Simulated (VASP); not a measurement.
# MoS2 in VASP: settings compared

MoS2 is run at these levels: LDA, PBE, PBE0; tasks: relaxation of cell and atoms, single point.

Everything below comes from runs of VASP 6.6.1. Logs are shortened: lines on timing, memory, paths and dates and some standing lists are left out, and cuts for length are marked.

### 1 The cell of the first run

The cell holds a slab with vacuum, 3 atoms: a = 3.185 Å, b = 3.185 Å, c = 30.573 Å, α = 90.00°, β = 90.00°, γ = 120.00°.

### 2 Relaxation of cell and atoms, LDA

File INCAR:

```
  PREC = Accurate
  ENCUT = 500
  EDIFF = 1E-7
  ISMEAR = -1
  SIGMA = 0.02
  LREAL = F
  LASPH = T
  NELM = 120
  ALGO = Normal
  ISIF = 3
  LWAVE = F
  LCHARG = F
  LDIPOL = T
  IDIPOL = 3
  DIPOL = 0.5 0.5 0.294
  IBRION = 2
  NSW = 80
  EDIFFG = -0.005
  GGA_COMPAT = F
  NELMIN = 4
  NELMDL = -8
  LATTICE_CONSTRAINTS = .TRUE. .TRUE. .FALSE.
```

File KPOINTS:

```
regular mesh
0
Gamma
  12 12 1
```

File POSCAR:

```
MoS2
1.0
    3.1852094995      0.0000000000      0.0000000000
   -1.5926047497      2.7584723429      0.0000000000
    0.0000000000      0.0000000000     30.5725179208
Mo S
1 2
Direct
    0.3333333333      0.6666666667      0.2943820337
    0.6666666667      0.3333333333      0.3454923533
    0.6666666667      0.3333333333      0.2432717140
```

Potentials or basis: VASP PAW LDA potentials, release 64 (Mo_sv, S).

Run with:

```bash
> cat potpaw_LDA.64/Mo_sv/POTCAR potpaw_LDA.64/S/POTCAR > POTCAR
> mpirun -np 1 vasp_std > vasp.out
```

OUTCAR:

```text
PREC = Accurate
   ENCUT = 500
   EDIFF = 1E-7
   ISMEAR = -1
   LREAL = F
   LASPH = T
   NELM = 120
   ISIF = 3
   IBRION = 2
   NSW = 80
   EDIFFG = -0.005
   NELMIN = 4
   NELMDL = -8

 ion  position               nearest neighbor table
   1  0.333  0.667  0.294-   2 2.41   2 2.41   2 2.41   3 2.41   3 2.41   3 2.41
   2  0.667  0.333  0.345-   1 2.41   1 2.41   1 2.41
   3  0.667  0.333  0.243-   1 2.41   1 2.41   1 2.41

  LATTYP: Found a hexagonal cell.
 ALAT       =     3.1852094995
 C/A-ratio  =     9.5982753805

  Lattice vectors:

 A1 = (   3.1852094995,   0.0000000000,   0.0000000000)
 A2 = (  -1.5926047497,   2.7584723429,   0.0000000000)
 A3 = (   0.0000000000,   0.0000000000,  30.5725179208)

Analysis of symmetry for initial positions (statically):
=====================================================================
 Subroutine PRICEL returns:
 Original cell was already a primitive cell.

 Routine SETGRP: Setting up the symmetry group for a
 hexagonal supercell.

 Subroutine GETGRP returns: Found 12 space group operations
 (whereof  6 operations were pure point group operations)
 out of a pool of 24 trial point group operations.

The static configuration has the point symmetry C_3v.
 The point group associated with its full space group is D_3h.

Analysis of symmetry for dynamics (positions and initial velocities):
=====================================================================
 Subroutine PRICEL returns:
 Original cell was already a primitive cell.

 Routine SETGRP: Setting up the symmetry group for a
 hexagonal supercell.

 Subroutine GETGRP returns: Found 12 space group operations
 (whereof  6 operations were pure point group operations)
 out of a pool of 24 trial point group operations.

The dynamic configuration has the point symmetry C_3v.
 The point group associated with its full space group is D_3h.

 Subroutine INISYM returns: Found 12 space group operations
 (whereof  6 operations are pure point group operations),
 and found     1 'primitive' translations

----------------------------------------------------------------------------------------

                                     Primitive cell

[... 102 lines left out ...]
   EFERMI_NEDOS =   21; number of points for ismear=-14 and -15
   IALGO  =     38    algorithm
   IMIX   =      4    mixing-type and parameters
     AMIX     =   0.40;   BMIX     =  1.00
     AMIX_MAG =   1.60;   BMIX_MAG =  1.00
  volume/ion in A,a.u.               =      89.54       604.25
  Fermi-wavevector in a.u.,A,eV,Ry     =   0.751658  1.420427  7.687142  0.564989
  Thomas-Fermi vector in A             =   1.848689
   LORBIT       =      0    0 simple, 1 ext, 2 COOP (PROOUT), +10 PAW based schemes
   GGA     = CA    functional components
   LHFCALC =     F    Hartree Fock is set to
   AEXX    =    0.0000 exact exchange contribution
   IVDW    =     0    specifies the selected vdW correction
   LEPSILON=     F    determine dielectric tensor
   LRPA    =     F    only Hartree local field effects (RPA)
 conjugate gradient relaxation of ions
 non-spin polarized calculation
  energy-cutoff  :      500.00
  volume of cell :      268.62
 maximum number of plane-waves:      6856
 NGX is ok and might be reduce to    24
   NGX = 11   NGY = 11   NGZ =111

--------------------------------------- Ionic step        1  -------------------------------------------

 number of electron      25.9999996 magnetization

 Free energy of the ion-electron system (eV)
  ---------------------------------------------------
  ext. energy  EPLUGINS =         0.00000000
  ---------------------------------------------------
  free energy    TOTEN  =       -24.30995417 eV

  energy without entropy =      -24.30995417  energy(sigma->0) =      -24.30995417

------------------------ aborting loop because EDIFF is reached ----------------------------------------

  FORCE on cell =-STRESS in cart. coord.  units (eV):
  Direction    XX          YY          ZZ          XY          YZ          ZX
  --------------------------------------------------------------------------------------
  -------------------------------------------------------------------------------------
  Total       -2.4974379     -2.4974379     -1.8711556     -0.0000000     -0.0000000      0.0000000
  in kB      -14.8959235    -14.8959235    -11.1604738     -0.0000000     -0.0000000      0.0000000
  external PRESSURE =     -13.6507736 kB  Pullay stress =       0.0000000 kB
[... 240 lines left out ...]
  FREE ENERGIE OF THE ION-ELECTRON SYSTEM (eV)
  ---------------------------------------------------
  free  energy   TOTEN  =       -24.3674051403 eV

  energy  without entropy=      -24.3674051403  energy(sigma->0) =      -24.36740514

 dipolmoment           0.000000      0.000000      0.000001 electrons x Angstroem

--------------------------------------- Ionic step        8  -------------------------------------------

 number of electron      25.9999998 magnetization

 dipolmoment           0.000000      0.000000     -0.000000 electrons x Angstroem

 Free energy of the ion-electron system (eV)
  ---------------------------------------------------
  ext. energy  EPLUGINS =         0.00000000
  ---------------------------------------------------
  free energy    TOTEN  =       -24.36741208 eV

  energy without entropy =      -24.36741208  energy(sigma->0) =      -24.36741208

 E-fermi :  -2.8842     XC(G=0):  -2.6029

 val. band max:       -3.4950674170   @ k =   0.3333   0.3333   0.0000
 cond. band min:      -1.6280037477   @ k =   0.3333   0.3333   0.0000
 fundamental gap:      1.8670636694
 Fermi energy:        -2.8842207158

 k-point     1 :       0.0000    0.0000    0.0000
  band No.  band energies     occupation
      1     -63.9014      2.00000
      2     -38.2973      2.00000
      3     -38.0015      2.00000
      4     -38.0015      2.00000
      5     -17.7300      2.00000
      6     -16.3361      2.00000
[... 359 lines left out ...]
      6     -15.3243      2.00000
[... 9 lines left out ...]
     16       0.3044      0.00000
     17       1.7629      0.00000

------------------------ aborting loop because EDIFF is reached ----------------------------------------

 vacuum level on the upper side and lower side of the slab       (xc-potential included)        -0.065        -0.065

  FORCE on cell =-STRESS in cart. coord.  units (eV):
  Direction    XX          YY          ZZ          XY          YZ          ZX
  --------------------------------------------------------------------------------------
  -------------------------------------------------------------------------------------
  Total       -0.0024366     -0.0024366     -0.0294934     -0.0000000      0.0000000      0.0000000
  in kB       -0.0151382     -0.0151382     -0.1832408     -0.0000000      0.0000000      0.0000000
  external PRESSURE =      -0.0711724 kB  Pullay stress =       0.0000000 kB
[... 18 lines left out ...]
  FREE ENERGIE OF THE ION-ELECTRON SYSTEM (eV)
  ---------------------------------------------------
  free  energy   TOTEN  =       -24.3674120828 eV

  energy  without entropy=      -24.3674120828  energy(sigma->0) =      -24.36741208

 reached required accuracy - stopping structural energy minimisation

 vacuum level on the upper side and lower side of the slab         2.598         2.597
```

OSZICAR:

```text
N       E                     dE             d eps       ncg     rms          rms(c)
DAV:   1     0.155003281207E+03    0.15500E+03   -0.12620E+04   950   0.111E+03
DAV:   2    -0.138243180967E+02   -0.16883E+03   -0.16645E+03   939   0.239E+02
DAV:   3    -0.257085291584E+02   -0.11884E+02   -0.11859E+02   872   0.625E+01
[... 106 lines left out ...]
DAV:   2    -0.243674205596E+02    0.32264E-04   -0.19602E-04   679   0.129E-01    0.172E-02
DAV:   3    -0.243674138061E+02    0.67535E-05   -0.56550E-05   728   0.422E-02    0.142E-02
DAV:   4    -0.243674121122E+02    0.16939E-05   -0.90989E-06   704   0.254E-02    0.459E-03
DAV:   5    -0.243674121167E+02   -0.44774E-08   -0.11092E-06   811   0.827E-03    0.524E-03
DAV:   6    -0.243674120828E+02    0.33880E-07   -0.35705E-07   579   0.366E-03
   8 F= -.24367412E+02 E0= -.24367412E+02  d E =-.476818E-05
```

CONTCAR:

```text
MoS2
   1.00000000000000
     3.1208728425257184   -0.0000000000011644    0.0000000000000000
    -1.5604364212148776    2.7027551635688631    0.0000000000000000
     0.0000000000000000    0.0000000000000000   30.5725179207999993
  Mo              S
     1     2
Direct
     0.3333333332999970    0.6666666667000030    0.2943820337000034
     0.6666666667000030    0.3333333332999970    0.3451899404644532
     0.6666666667000030    0.3333333332999970    0.2435741268355517

  0.00000000E+00  0.00000000E+00  0.00000000E+00
  0.00000000E+00  0.00000000E+00  0.00000000E+00
  0.00000000E+00  0.00000000E+00  0.00000000E+00
```

It took 4 min on 1 thread of AMD EPYC 9R45 (Zen 5), shared host; peak memory 0.3 GiB.

Results:

```yaml
Free_energy: -24.3674 eV
Relaxed_cell: a = 3.121 Å, b = 3.121 Å, c = 30.573 Å, α = 90.00°, β = 90.00°, γ = 120.00°
Space_group_after_relaxing_to_0.1_Å: P-6m2 (No. 187)
Energy_gained_by_relaxing: 19.2 meV/atom
Ionic_steps: 8
Band_gap_on_the_k_mesh: 1.87 eV
```

Step by step:
```
step  energy change (eV)  largest force (eV/Å)  pressure (GPa)  volume (Å³)
   1              0.0000                0.5901           -1.37       268.62
   2              0.0213                0.9057            1.92       247.48
   3             -0.0572                0.0518            0.00       258.58
   4             -0.0572                0.0657            0.03       258.38
   5             -0.0574                0.0297            0.02       258.03
   6             -0.0575                0.0054            0.01       257.79
   7             -0.0575                0.0079           -0.02       257.98
   8             -0.0575                0.0006           -0.01       257.88
```

Final structure:
```cif
data_structure
_symmetry_space_group_name_H-M 'P 1'
_symmetry_Int_Tables_number 1
_cell_length_a 3.1209
_cell_length_b 3.1209
_cell_length_c 30.5725
_cell_angle_alpha 90.000
_cell_angle_beta 90.000
_cell_angle_gamma 120.000
_cell_volume 257.88
loop_
_atom_site_label
_atom_site_type_symbol
_atom_site_fract_x
_atom_site_fract_y
_atom_site_fract_z
_atom_site_occupancy
Mo1 Mo 0.33333 0.66667 0.29438 1
S1 S 0.66667 0.33333 0.34519 1
S2 S 0.66667 0.33333 0.24357 1
```

Levels at points of the mesh, in eV from the valence-band top:
| k point | band 10 | band 11 | band 12 | band 13 | band 14 | band 15 | band 16 | band 17 |
| --- | --- | --- | --- | --- | --- | --- | --- | --- |
| (0.00, 0.00, 0.00) | -1.89 | -1.45 | -1.45 | -0.11 | 2.96 | 2.96 | 3.25 | 3.25 |
| (0.50, 0.00, 0.00) | -3.22 | -1.92 | -0.83 | -0.63 | 2.48 | 2.98 | 3.99 | 4.57 |

(Continued in part 2 of 2.)
